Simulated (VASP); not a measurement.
A run of VASP 6.6.1 is set up as follows.

File INCAR:

```
SYSTEM = MnSi
  PREC = Accurate
  ENCUT = 600
  EDIFF = 1E-7
  ISMEAR = 0
  SIGMA = 0.1
  LREAL = .FALSE.
  LASPH = .TRUE.
  NELM = 60
  ALGO = Normal
  ISIF = 3
  LWAVE = .FALSE.
  LCHARG = .FALSE.
  GGA = PE
  IBRION = 2
  NSW = 100
  EDIFFG = -0.002
```

File KPOINTS:

```
Automatic mesh
0
G
  8 8 8
  0 0 0
```

The input POSCAR:

```
MnSi
1.0
    4.4842451800      0.0000000000      0.0000000000
    0.0000000000      4.4842451800      0.0000000000
    0.0000000000      0.0000000000      4.4842451800
Mn Si
4 4
Direct
    0.3635403900      0.1364596100      0.8635403900
    0.1364596100      0.8635403900      0.3635403900
    0.8635403900      0.3635403900      0.1364596100
    0.6364596100      0.6364596100      0.6364596100
    0.6542152300      0.8457847700      0.1542152300
    0.8457847700      0.1542152300      0.6542152300
    0.1542152300      0.6542152300      0.8457847700
    0.3457847700      0.3457847700      0.3457847700
```

Potentials or basis: VASP PAW PBE potentials, release 64 (Mn_pv, Si).

Command:

```bash
$ cat potpaw_PBE.64/Mn_pv/POTCAR potpaw_PBE.64/Si/POTCAR > POTCAR
$ mpirun -np 1 vasp_std > vasp.out
```

Question: Estimate the relaxed cell.

Answer: a = 4.497 Å, b = 4.497 Å, c = 4.497 Å, α = 90.00°, β = 90.00°, γ = 90.00°.

Question: What does it give for the band gap on the k mesh?

Answer: Zero (bands 34 and 35 overlap by 0.49 eV).

Question: What does it give for the space group after relaxing (to 0.1 Å)?

Answer: P2_13 (No. 198).

Question: Predict the relaxed volume.

Answer: 11.37 Å³/atom.

Final structure:
```yaml
crystal:
  lattice:
    - [4.49706, 0.00000, 0.00000]
    - [0.00000, 4.49706, 0.00000]
    - [0.00000, 0.00000, 4.49706]
  atoms:
    - { symbol: Mn, position: [0.36272, 0.13728, 0.86272] }
    - { symbol: Mn, position: [0.13728, 0.86272, 0.36272] }
    - { symbol: Mn, position: [0.86272, 0.36272, 0.13728] }
    - { symbol: Mn, position: [0.63728, 0.63728, 0.63728] }
    - { symbol: Si, position: [0.65438, 0.84562, 0.15438] }
    - { symbol: Si, position: [0.84562, 0.15438, 0.65438] }
    - { symbol: Si, position: [0.15438, 0.65438, 0.84562] }
    - { symbol: Si, position: [0.34562, 0.34562, 0.34562] }
```

Caveat: the run has no spin polarisation. Spin polarisation is off, so any magnetic state and its effect on volume and gap are missing.

Time and hardware: the PBE cell relaxation behind this (8 atoms in its input) took 5.1 min (wall time) on one MPI rank of Intel Xeon 6975P-C (Granite Rapids). The host was shared with other jobs, which can slow a run.
